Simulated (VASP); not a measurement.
# Hf3AlN4 (I4/mmm) in VASP: notebook

Runs on Hf3AlN4. Level: PBE. Tasks: single point, relaxation of cell and atoms.

Program: VASP 6.6.1. These are calculated values, not measurements. Logs are shortened: lines on timing, memory, paths and dates and some standing lists are left out, and cuts for length are marked.

### Step 1. The cell of the first run

Symmetry: I4/mmm, No. 139, tetragonal system. Conventional cell: a = 4.872 Å, b = 4.872 Å, c = 9.745 Å, α = 90.00°, β = 90.00°, γ = 90.00°. Within 3.2 Å of Hf (site symmetry -4m2) lie 6 N at 2.44 Å. Within 3.2 Å of Hf (site symmetry 4/mmm) lie 6 N at 2.44 Å. Within 3.2 Å of Al (site symmetry 4/mmm) lie 6 N at 2.44 Å. Within 3.2 Å of N (site symmetry mmm) lie 4 Hf at 2.44 Å and 2 Al at 2.44 Å. N (site symmetry 4mm) has 5 Hf at 2.44 Å and 1 Al at 2.44 Å within 3.2 Å.

### Step 2. Single point, PBE

Contents of INCAR:

```
SYSTEM = Hf3AlN4
PREC = Accurate ; ENCUT = 520
EDIFF = 1E-6 ; ISMEAR = 0
SIGMA = 0.1 ; LREAL = .FALSE.
LASPH = .TRUE. ; NELM = 80
ALGO = Normal ; ISIF = 2
LWAVE = .FALSE. ; LCHARG = .FALSE.
GGA = PE ; NBANDS = 36
```

Contents of KPOINTS:

```
Automatic mesh
0
G
  6 6 6
  0 0 0
```

Contents of POSCAR:

```
Hf3AlN4
1.0
   -2.4362208100      2.4362208100      4.8724416100
    2.4362208100     -2.4362208100      4.8724416100
    2.4362208100      2.4362208100     -4.8724416100
Hf Al N
3 1 4
Direct
    0.7500000000      0.2500000000      0.5000000000
    0.2500000000      0.7500000000      0.5000000000
    0.5000000000      0.5000000000      0.0000000000
    0.0000000000      0.0000000000      0.0000000000
    0.5000000000      0.0000000000      0.5000000000
    0.0000000000      0.5000000000      0.5000000000
    0.2500000000      0.2500000000      0.0000000000
    0.7500000000      0.7500000000      0.0000000000
```

Potentials or basis: VASP PAW PBE potentials, release 64 (Hf_pv, Al, N).

Command:

```
cat potpaw_PBE.64/Hf_pv/POTCAR potpaw_PBE.64/Al/POTCAR potpaw_PBE.64/N/POTCAR > POTCAR
mpirun -np 1 vasp_std > vasp.out
```

OUTCAR:

```text
SYSTEM = Hf3AlN4
   PREC = Accurate
   ENCUT = 520
   EDIFF = 1E-6
   ISMEAR = 0
   LREAL = .FALSE.
   LASPH = .TRUE.
   NELM = 80
   ISIF = 2
   GGA = PE

 ion  position               nearest neighbor table
   1  0.750  0.250  0.500-   5 2.44   6 2.44   7 2.44   8 2.44   8 2.44   7 2.44   3 3.45   4 3.45
                             3 3.45   4 3.45   3 3.45   3 3.45   4 3.45   4 3.45   2 3.45   2 3.45
   2  0.250  0.750  0.500-   5 2.44   6 2.44   7 2.44   8 2.44   7 2.44   8 2.44   3 3.45   4 3.45
                             3 3.45   4 3.45   4 3.45   4 3.45   3 3.45   3 3.45   1 3.45   1 3.45
   3  0.500  0.500  0.000-   7 2.44   8 2.44   5 2.44   6 2.44   5 2.44   6 2.44   1 3.45   2 3.45
                             1 3.45   2 3.45   2 3.45   2 3.45   1 3.45   1 3.45   4 3.45   4 3.45
   4  0.000  0.000  0.000-   7 2.44   8 2.44   5 2.44   6 2.44   6 2.44   5 2.44   1 3.45   2 3.45
                             1 3.45   2 3.45   1 3.45   1 3.45   2 3.45   2 3.45   3 3.45   3 3.45
   5  0.500  0.000  0.500-   1 2.44   2 2.44   3 2.44   4 2.44   3 2.44   4 2.44
   6  0.000  0.500  0.500-   1 2.44   2 2.44   3 2.44   4 2.44   4 2.44   3 2.44
   7  0.250  0.250  0.000-   3 2.44   4 2.44   1 2.44   2 2.44   2 2.44   1 2.44
   8  0.750  0.750  0.000-   3 2.44   4 2.44   1 2.44   2 2.44   1 2.44   2 2.44

  LATTYP: Found a body centered tetragonal cell.
 ALAT       =     4.8724416200
 C/A-ratio  =     1.9999999959

  Lattice vectors:

 A1 = (  -2.4362208100,   2.4362208100,   4.8724416100)
 A2 = (   2.4362208100,  -2.4362208100,   4.8724416100)
 A3 = (   2.4362208100,   2.4362208100,  -4.8724416100)

Analysis of symmetry for initial positions (statically):
=====================================================================
 Subroutine PRICEL returns:
 Original cell was already a primitive cell.

 Routine SETGRP: Setting up the symmetry group for a
 body centered tetragonal supercell.

 Subroutine GETGRP returns: Found 16 space group operations
 (whereof 16 operations were pure point group operations)
 out of a pool of 16 trial point group operations.

The static configuration has the point symmetry D_4h.

Analysis of symmetry for dynamics (positions and initial velocities):
=====================================================================
 Subroutine PRICEL returns:
 Original cell was already a primitive cell.

 Routine SETGRP: Setting up the symmetry group for a
 body centered tetragonal supercell.

 Subroutine GETGRP returns: Found 16 space group operations
 (whereof 16 operations were pure point group operations)
 out of a pool of 16 trial point group operations.

The dynamic configuration has the point symmetry D_4h.

 Subroutine INISYM returns: Found 16 space group operations
[... 115 lines left out ...]
   ISIF   =      2    stress and relaxation
   ISYM   =      2    0-nonsym 1-usesym 2-fastsym
   POTIM  = 0.5000    time-step for ionic-motion
   TEBEG  =    0.0;   TEEND  =   0.0 temperature during run
   PSTRESS=    0.0 pullay stress
   NELECT =      53.0000    total number of electrons
   NUPDOWN=      -1.0000    fix difference up-down
   EMIN   =  10.00;   EMAX   =-10.00  energy-range for DOS
   EFERMI =   0.00;   METHOD = LEGACY
   ISMEAR =     0;   SIGMA  =   0.10  broadening in eV -4-tet -1-fermi 0-gaus
   EFERMI_NEDOS =   21; number of points for ismear=-14 and -15
   IALGO  =     38    algorithm
   IMIX   =      4    mixing-type and parameters
     AMIX     =   0.40;   BMIX     =  1.00
     AMIX_MAG =   1.60;   BMIX_MAG =  1.00
  volume/ion in A,a.u.               =      14.46        97.58
  Fermi-wavevector in a.u.,A,eV,Ry     =   1.262080  2.384985 21.671977  1.592845
  Thomas-Fermi vector in A             =   2.395506
   LORBIT       =      0    0 simple, 1 ext, 2 COOP (PROOUT), +10 PAW based schemes
   GGA     = PE    functional components
   LHFCALC =     F    Hartree Fock is set to
   AEXX    =    0.0000 exact exchange contribution
   IVDW    =     0    specifies the selected vdW correction
   LEPSILON=     F    determine dielectric tensor
   LRPA    =     F    only Hartree local field effects (RPA)
 non-spin polarized calculation
 Gauss-broadening in eV      SIGMA  =   0.10
  energy-cutoff  :      520.00
  volume of cell :      115.68
 maximum number of plane-waves:      3130
 NGX is ok and might be reduce to    48

 number of electron      52.9999997 magnetization

 Free energy of the ion-electron system (eV)
  ---------------------------------------------------
  ext. energy  EPLUGINS =         0.00000000
  ---------------------------------------------------
  free energy    TOTEN  =       -74.69783987 eV

  energy without entropy =      -74.67636241  energy(sigma->0) =      -74.68710114

 E-fermi :   6.3252     XC(G=0): -11.1768

 val. band max:        6.3143729650   @ k =   0.5000   0.5000   0.5000
 cond. band min:       6.3352254624   @ k =   0.3333  -0.0000   0.0000
 fundamental gap:      0.0208524974
 Fermi energy:         6.3251787782

 k-point     1 :       0.0000    0.0000    0.0000
  band No.  band energies     occupation
      1     -25.9628      2.00000
      2     -25.9628      2.00000
      3     -25.9572      2.00000
      4     -25.8821      2.00000
      5     -25.8821      2.00000
      6     -25.8578      2.00000
[... 925 lines left out ...]
     35       9.3826      0.00000
     36       9.5776      0.00000

 [... further k-points ...]
[... 5 lines left out ...]
  --------------------------------------------------------------------------------------
  -------------------------------------------------------------------------------------
  Total      -25.8524051    -25.8524051    -23.9247338      0.0000000      0.0000000      0.0000000
  in kB     -358.0730228   -358.0730228   -331.3734918      0.0000000      0.0000000      0.0000000
  external PRESSURE =    -349.1731792 kB  Pullay stress =       0.0000000 kB

 VOLUME and BASIS-vectors are now :
 -----------------------------------------------------------------------------
  energy-cutoff  :      520.00
  volume of cell :      115.68
      direct lattice vectors                 reciprocal lattice vectors
    -2.436220810  2.436220810  4.872441610     0.000000000  0.205235912  0.102617956
     2.436220810 -2.436220810  4.872441610     0.205235912  0.000000000  0.102617956
     2.436220810  2.436220810 -4.872441610     0.205235912  0.205235912  0.000000000

 POSITION                                       TOTAL-FORCE (eV/Angst)
 -----------------------------------------------------------------------------------
      0.00000      2.43622      2.43622         0.000000      0.000000      0.000000
      2.43622      0.00000      2.43622         0.000000      0.000000      0.000000
      0.00000      0.00000      4.87244         0.000000      0.000000      0.000000
      0.00000      0.00000      0.00000         0.000000      0.000000      0.000000
      0.00000      2.43622      0.00000         0.000000      0.000000      0.000000
      2.43622      0.00000      0.00000         0.000000      0.000000      0.000000
      0.00000      0.00000      2.43622        -0.000000     -0.000000     -0.134337
      0.00000      0.00000      7.30866        -0.000000     -0.000000      0.134337
 -----------------------------------------------------------------------------------
    total drift:                               -0.000000     -0.000000      0.000000

  FREE ENERGIE OF THE ION-ELECTRON SYSTEM (eV)
  ---------------------------------------------------
  free  energy   TOTEN  =       -74.6978398720 eV

  energy  without entropy=      -74.6763624095  energy(sigma->0) =      -74.68710114
```

stdout:

```text
POSCAR found type information on POSCAR HfAlN
 POSCAR found :  3 types and       8 ions
 scaLAPACK will be used
 LDA part: xc-table for (Slater+PW92), standard interpolation
 POSCAR, INCAR and KPOINTS ok, starting setup
 FFT: planning ... GRIDC
 FFT: planning ... GRID_SOFT
 FFT: planning ... GRID
 WAVECAR not read
 entering main loop
```

Wall time 84 s (1 thread of Intel Xeon 6975P-C (Granite Rapids), shared host); peak memory 0.38 GiB.

What came out:

- Free energy: -74.6978 eV
- Pressure: -34.9 GPa
- Largest force: 0.134 eV/Å
- Band gap on the k mesh: zero (an odd number of electrons rules out a gap without spin polarisation)

Forces on the atoms (eV/Å):
```
Hf   0.000  0.000  0.000
Hf   0.000  0.000  0.000
Hf   0.000  0.000  0.000
Al   0.000  0.000  0.000
N    0.000  0.000  0.000
N    0.000  0.000  0.000
N    0.000  0.000 -0.134
N    0.000  0.000  0.134
```

Levels at points of the mesh, in eV from the Fermi level:
```
           k point  band 23  band 24  band 25  band 26  band 27  band 28  band 29  band 30  band 31  band 32
(0.00, 0.00, 0.00)    -2.41    -2.41    -2.40    -2.17    -1.42     0.24     0.24     0.88     1.10     1.10
(0.50, 0.00, 0.00)    -4.06    -3.42    -3.08    -0.36     0.75     0.97     1.23     1.40     1.55     1.96
(0.50, 0.50, 0.00)    -4.03    -3.92    -2.97     1.61     1.76     1.80     1.91     1.94     2.12     2.19
(0.50, 0.50, 0.50)    -3.08    -3.08    -3.03    -1.87    -1.87    -1.71    -0.83    -0.01     1.65     2.20
```

Caveat: the cell stands under tension; spin-orbit coupling is left out, which moves the levels of the heavy elements; an odd number of electrons without spin polarisation forces a metal; a magnetic or distorted state may lie lower.

### Step 3. Single point, PBE

This run uses another cell than the first one, of 11.17 Å³/atom.

Contents of INCAR:

```
SYSTEM = Hf3AlN4
ALGO = Normal
EDIFF = 1E-7
ENCUT = 520
GGA = PE
ISIF = 2
ISMEAR = 0
LASPH = .True.
LCHARG = .False.
LREAL = .False.
LWAVE = .False.
NBANDS = 36
NELM = 80
PREC = Accurate
SIGMA = 0.1
```

Contents of KPOINTS:

```
k-points
0
Gamma
  6 6 6
  0 0 0
```

Contents of POSCAR:

```
Hf3AlN4
1.0
   -2.2430911253      2.2430911253      4.4417389793
    2.2430911253     -2.2430911253      4.4417389793
    2.2430911253      2.2430911253     -4.4417389793
Hf Al N
3 1 4
Direct
    0.7500000000      0.2500000000      0.5000000000
    0.2500000000      0.7500000000      0.5000000000
    0.5000000000      0.5000000000      0.0000000000
    0.0000000000      0.0000000000      0.0000000000
    0.5000000000      0.0000000000      0.5000000000
    0.0000000000      0.5000000000      0.5000000000
    0.2262160859      0.2262160859      0.0000000000
    0.7737839141      0.7737839141      0.0000000000
```

Potentials or basis: VASP PAW PBE potentials, release 64 (Hf_pv, Al, N).

Command:

```
cat potpaw_PBE.64/Hf_pv/POTCAR potpaw_PBE.64/Al/POTCAR potpaw_PBE.64/N/POTCAR > POTCAR
mpirun -np 1 vasp_std > vasp.out
```

OUTCAR:

```text
SYSTEM = Hf3AlN4
   EDIFF = 1E-7
   ENCUT = 520
   GGA = PE
   ISIF = 2
   ISMEAR = 0
   LASPH = .True.
   LREAL = .False.
   NELM = 80
   PREC = Accurate

 ion  position               nearest neighbor table
   1  0.750  0.250  0.500-   5 2.22   6 2.22   8 2.25   7 2.25   8 2.25   7 2.25   3 3.16   3 3.16
                             3 3.16   4 3.16   4 3.16   3 3.16   4 3.16   4 3.16   2 3.17   2 3.17
   2  0.250  0.750  0.500-   5 2.22   6 2.22   8 2.25   7 2.25   8 2.25   7 2.25   3 3.16   3 3.16
                             3 3.16   4 3.16   4 3.16   4 3.16   4 3.16   3 3.16   1 3.17   1 3.17
   3  0.500  0.500  0.000-   5 2.24   6 2.24   5 2.24   6 2.24   7 2.43   8 2.43   1 3.16   2 3.16
                             1 3.16   2 3.16   2 3.16   2 3.16   1 3.16   1 3.16   4 3.17   4 3.17
   4  0.000  0.000  0.000-   7 2.01   8 2.01   5 2.24   6 2.24   6 2.24   5 2.24   1 3.16   2 3.16
                             1 3.16   2 3.16   1 3.16   1 3.16   2 3.16   2 3.16   3 3.17   3 3.17
   5  0.500  0.000  0.500-   1 2.22   2 2.22   3 2.24   4 2.24   3 2.24   4 2.24
   6  0.000  0.500  0.500-   1 2.22   2 2.22   3 2.24   4 2.24   4 2.24   3 2.24
   7  0.226  0.226  0.000-   4 2.01   2 2.25   1 2.25   1 2.25   2 2.25   3 2.43
   8  0.774  0.774  0.000-   4 2.01   2 2.25   1 2.25   1 2.25   2 2.25   3 2.43

  LATTYP: Found a body centered tetragonal cell.
 ALAT       =     4.4861822506
 C/A-ratio  =     1.9801865957

  Lattice vectors:

 A1 = (  -2.2430911253,   2.2430911253,   4.4417389793)
 A2 = (   2.2430911253,  -2.2430911253,   4.4417389793)
 A3 = (   2.2430911253,   2.2430911253,  -4.4417389793)

Analysis of symmetry for initial positions (statically):
=====================================================================
 Subroutine PRICEL returns:
 Original cell was already a primitive cell.

 Routine SETGRP: Setting up the symmetry group for a
 body centered tetragonal supercell.

 Subroutine GETGRP returns: Found 16 space group operations
 (whereof 16 operations were pure point group operations)
 out of a pool of 16 trial point group operations.

The static configuration has the point symmetry D_4h.

Analysis of symmetry for dynamics (positions and initial velocities):
=====================================================================
 Subroutine PRICEL returns:
[... 146 lines left out ...]
   GGA     = PE    functional components
   LHFCALC =     F    Hartree Fock is set to
   AEXX    =    0.0000 exact exchange contribution
   IVDW    =     0    specifies the selected vdW correction
   LEPSILON=     F    determine dielectric tensor
   LRPA    =     F    only Hartree local field effects (RPA)
 non-spin polarized calculation
 Gauss-broadening in eV      SIGMA  =   0.10
  energy-cutoff  :      520.00
  volume of cell :       89.39
 maximum number of plane-waves:      2424
 NGX is ok and might be reduce to    42

 number of electron      52.9999998 magnetization

 Free energy of the ion-electron system (eV)
  ---------------------------------------------------
  ext. energy  EPLUGINS =         0.00000000
  ---------------------------------------------------
  free energy    TOTEN  =       -78.67893018 eV

  energy without entropy =      -78.66781862  energy(sigma->0) =      -78.67337440

 E-fermi :   8.7638     XC(G=0): -12.4233

 val. band max:        8.7562421521   @ k =  -0.3333   0.1667   0.0000
 cond. band min:       8.7894851838   @ k =   0.1667  -0.0000   0.0000
 fundamental gap:      0.0332430317
 Fermi energy:         8.7638290489

 k-point     1 :       0.0000    0.0000    0.0000
  band No.  band energies     occupation
      1     -22.9724      2.00000
      2     -22.8777      2.00000
      3     -22.8777      2.00000
      4     -22.7626      2.00000
      5     -22.7626      2.00000
      6     -22.6428      2.00000
[... 925 lines left out ...]
     35      13.3077      0.00000
     36      13.5791      0.00000

 [... further k-points ...]
[... 5 lines left out ...]
  --------------------------------------------------------------------------------------
  -------------------------------------------------------------------------------------
  Total       -1.1662177     -1.1662177     -1.1590783      0.0000000      0.0000000     -0.0000000
  in kB      -20.9017842    -20.9017842    -20.7738269      0.0000000      0.0000000     -0.0000000
  external PRESSURE =     -20.8591317 kB  Pullay stress =       0.0000000 kB

 VOLUME and BASIS-vectors are now :
 -----------------------------------------------------------------------------
  energy-cutoff  :      520.00
  volume of cell :       89.39
      direct lattice vectors                 reciprocal lattice vectors
    -2.243091125  2.243091125  4.441738979     0.000000000  0.222906682  0.112568524
     2.243091125 -2.243091125  4.441738979     0.222906682  0.000000000  0.112568524
     2.243091125  2.243091125 -4.441738979     0.222906682  0.222906682  0.000000000

 POSITION                                       TOTAL-FORCE (eV/Angst)
 -----------------------------------------------------------------------------------
     -0.00000      2.24309      2.22087         0.000000      0.000000     -0.000000
      2.24309     -0.00000      2.22087         0.000000      0.000000     -0.000000
      0.00000      0.00000      4.44174         0.000000      0.000000     -0.000000
      0.00000      0.00000      0.00000         0.000000      0.000000     -0.000000
      0.00000      2.24309      0.00000         0.000000      0.000000     -0.000000
      2.24309      0.00000      0.00000         0.000000      0.000000     -0.000000
      0.00000      0.00000      2.00959         0.000000      0.000000      0.103729
      0.00000      0.00000      6.87389        -0.000000     -0.000000     -0.103729
 -----------------------------------------------------------------------------------
    total drift:                               -0.000000      0.000000      0.000000

  FREE ENERGIE OF THE ION-ELECTRON SYSTEM (eV)
  ---------------------------------------------------
  free  energy   TOTEN  =       -78.6789301756 eV

  energy  without entropy=      -78.6678186247  energy(sigma->0) =      -78.67337440
```

OSZICAR:

```text
N       E                     dE             d eps       ncg     rms          rms(c)
DAV:   1     0.257235798858E+03    0.25724E+03   -0.28347E+04  2192   0.142E+03
DAV:   2    -0.716725722660E+02   -0.32891E+03   -0.31730E+03  2704   0.358E+02
DAV:   3    -0.890666256164E+02   -0.17394E+02   -0.17172E+02  2740   0.688E+01
DAV:   4    -0.892813973120E+02   -0.21477E+00   -0.21422E+00  2696   0.833E+00
DAV:   5    -0.892839340253E+02   -0.25367E-02   -0.25352E-02  2664   0.875E-01    0.863E+01
DAV:   6    -0.788046021874E+02    0.10479E+02   -0.51172E+01  2620   0.301E+01    0.687E+01
DAV:   7    -0.787271532157E+02    0.77449E-01   -0.32055E+00  2688   0.906E+00    0.395E+01
DAV:   8    -0.787109441218E+02    0.16209E-01   -0.27826E-01  2532   0.306E+00    0.108E+01
DAV:   9    -0.786805467642E+02    0.30397E-01   -0.16022E-01  2604   0.173E+00    0.354E+00
DAV:  10    -0.786789109042E+02    0.16359E-02   -0.80780E-03  2636   0.498E-01    0.375E-01
DAV:  11    -0.786789340894E+02   -0.23185E-04   -0.76437E-04  2736   0.144E-01    0.504E-02
DAV:  12    -0.786789301538E+02    0.39356E-05   -0.28249E-05  2732   0.316E-02    0.605E-02
DAV:  13    -0.786789298494E+02    0.30438E-06   -0.25178E-06  2768   0.102E-02    0.377E-02
DAV:  14    -0.786789302189E+02   -0.36950E-06   -0.15201E-06  2456   0.615E-03    0.570E-03
DAV:  15    -0.786789301756E+02    0.43277E-07   -0.15172E-07  1752   0.216E-03
   1 F= -.78678930E+02 E0= -.78673374E+02  d E =-.111116E-01
```

stdout:

```text
POSCAR found type information on POSCAR HfAlN
 POSCAR found :  3 types and       8 ions
 scaLAPACK will be used
 LDA part: xc-table for (Slater+PW92), standard interpolation
 POSCAR, INCAR and KPOINTS ok, starting setup
 FFT: planning ... GRIDC
 FFT: planning ... GRID_SOFT
 FFT: planning ... GRID
 WAVECAR not read
 entering main loop
```

Wall time 68 s (1 thread of Intel Xeon 6975P-C (Granite Rapids), shared host); peak memory 0.3 GiB.

What came out:

```
Free energy            : -78.6789 eV
Pressure               : -2.1 GPa
Largest force          : 0.104 eV/Å
Band gap on the k mesh : zero (an odd number of electrons rules out a gap without spin polarisation)
```

Forces in eV/Å, atoms in the order of the input:
```
Hf   0.000  0.000  0.000
Hf   0.000  0.000  0.000
Hf   0.000  0.000  0.000
Al   0.000  0.000  0.000
N    0.000  0.000  0.000
N    0.000  0.000  0.000
N    0.000  0.000  0.104
N    0.000  0.000 -0.104
```

Levels at points of the mesh, in eV from the Fermi level:
```csv
k point,band 23,band 24,band 25,band 26,band 27,band 28,band 29,band 30,band 31,band 32
"(0.00, 0.00, 0.00)",-3.06,-2.89,-2.86,-2.86,-0.21,-0.21,0.48,1.05,1.70,1.70
"(0.50, 0.00, 0.00)",-4.35,-4.30,-3.84,-1.12,1.00,1.64,1.64,1.65,2.25,3.15
"(0.50, 0.50, 0.00)",-4.84,-4.57,-3.90,1.58,2.07,2.26,2.44,2.51,2.54,3.33
"(0.50, 0.50, 0.50)",-3.61,-3.61,-3.31,-2.67,-2.67,-2.35,-0.42,1.17,3.13,3.48
```

Caveat: spin-orbit coupling is left out, which moves the levels of the heavy elements; an odd number of electrons without spin polarisation forces a metal; a magnetic or distorted state may lie lower.

(Continued in part 2 of 2.)

The gap in the log of VASP goes by the Fermi energy; the results here count the filled bands.